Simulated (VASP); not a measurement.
A run of VASP 6.6.1 is set up as follows.

Contents of POSCAR:

```
BAs
1.0
   -0.0190848227      2.3967014574      2.3967014574
    2.3967014574     -0.0190848227      2.3967014574
    2.3967014574      2.3967014574     -0.0190848227
B As
1 1
Direct
   -0.0003075408     -0.0003075408     -0.0003075408
    0.2503075408      0.2503075408      0.2503075408
```

The input INCAR.step1:

```
SYSTEM = BAs
PREC     = Accurate       ! precision mode
ENCUT    = 520            ! plane-wave cutoff, eV
ISMEAR   = -1             ! smearing method
SIGMA    = 0.02           ! smearing width, eV
LREAL    = .FALSE.        ! projectors in reciprocal space
LASPH    = .TRUE.         ! aspherical terms in the spheres
NELM     = 150            ! most SCF steps
LNONCOLLINEAR= .TRUE.         ! non-collinear magnetism
MAGMOM   = 0 0 0 0 0 0    ! initial moments
LSORBIT  = .TRUE.         ! spin-orbit coupling
GGA_COMPAT= .FALSE.      
NBANDS   = 20             ! bands
GGA      = PE             ! functional
ALGO     = Normal         ! electronic algorithm
EDIFF    = 1E-4           ! SCF threshold, eV
LWAVE    = .TRUE.         ! write WAVECAR
LCHARG   = .FALSE.        ! write CHGCAR
```

File INCAR.step2:

```
SYSTEM = BAs
PREC     = Accurate       ! precision mode
ENCUT    = 520            ! plane-wave cutoff, eV
EDIFF    = 1E-7           ! SCF threshold, eV
ISMEAR   = -1             ! smearing method
SIGMA    = 0.02           ! smearing width, eV
LREAL    = .FALSE.        ! projectors in reciprocal space
LASPH    = .TRUE.         ! aspherical terms in the spheres
NELM     = 150            ! most SCF steps
ALGO     = Normal         ! electronic algorithm
ISIF     = 2              ! what is computed and relaxed
LWAVE    = .FALSE.        ! write WAVECAR
LCHARG   = .FALSE.        ! write CHGCAR
LNONCOLLINEAR= .TRUE.         ! non-collinear magnetism
MAGMOM   = 0 0 0 0 0 0    ! initial moments
LORBIT   = 11             ! projections on sites
LSORBIT  = .TRUE.         ! spin-orbit coupling
GGA_COMPAT= .FALSE.      
LORBMOM  = .TRUE.       
METAGGA  = R2SCAN         ! meta-GGA
LMIXTAU  = .TRUE.       
NBANDS   = 20             ! bands
ISTART   = 1
```

The input KPOINTS:

```
Automatic mesh
0
G
  10 10 10
  0 0 0
```

Potentials or basis: VASP PAW PBE potentials, release 64 (B, As).

Command:

```sh
$ cat potpaw_PBE.64/B/POTCAR potpaw_PBE.64/As/POTCAR > POTCAR
$ cp INCAR.step1 INCAR
$ mpirun -np 1 vasp_ncl > vasp.out
$ cp INCAR.step2 INCAR
$ mpirun -np 1 vasp_ncl > vasp.out
```

Problem. Estimate the pressure.

Solution. -2.2 GPa.

Problem. What does it give for the net moment?

Solution. 0.00 μB per cell.

Stress tensor (GPa, compression positive):
```
-2.20  1.21  1.21
 1.21 -2.20  1.21
 1.21  1.21 -2.20
```

Caveat: the cell differs from its parent crystal (epitaxial 111 strain +1.0%); the PAW data sets were made with another functional, which shifts forces and pressure a little.

Timing: the r2SCAN single point with spin-orbit coupling behind this (2 atoms in its input) took 13 min (wall time) on one MPI rank of Intel Xeon 6975P-C (Granite Rapids). The host was shared with other jobs, which can slow a run.
